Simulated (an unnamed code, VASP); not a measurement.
**Two plane-wave programs on YbB2**

```
Yb B
1.0
     3.22921    0.00000    0.00000
    -1.61460    2.79658    0.00000
     0.00000    0.00000    3.84594
Yb B
1 2
Direct
  0.00000 0.00000 0.00000
  0.33333 0.66667 0.50000
  0.66667 0.33333 0.50000
```

Alike in both runs: functional PBE; k mesh 15 × 15 × 12; occupations gaussian, width 0.1 eV; no spin polarisation.

The unnamed code relaxed the structure, and its values are those at the end. VASP's run is a single point on that final structure, the one shown.

|  | VASP | unnamed code |
| --- | --- | --- |
| version | VASP 6.6.1 | unnamed code |
| potentials or method | VASP PAW PBE potentials, release 64 (Yb, B) | scalar-relativistic, plane waves, PAW |
| plane-wave cutoff (eV) | 520 | 420 |
| valence electrons in the cell | 30 | 30 |

VASP gave:

| Property | Result |
| --- | --- |
| gap on the k mesh at the Fermi level (eV) | none |
| pressure (GPa) | 0.4 |

Q: What did the unnamed code give for the same quantities?

A: gap on the k mesh at the Fermi level (eV): none; pressure (GPa): 0.0.

A gap of «none» marks a metal or a gap that the smearing closes.

Spin-orbit coupling is off throughout.

Run times:

- unnamed code: 104 s of wall time on 1 thread of an Intel Xeon Platinum 8259CL (Skylake/Cascade Lake), started by `dft run input.yaml --threads 1 --pin off --max-ram 3072MiB --backend cpu --events-out ev --progress --plain --runs-dir out`.

Each run was timed once on a shared host, so it is rough. The unnamed code's time covers its whole relaxation, of 8 steps. The unnamed code was a development build. These times show the scale of the cost.
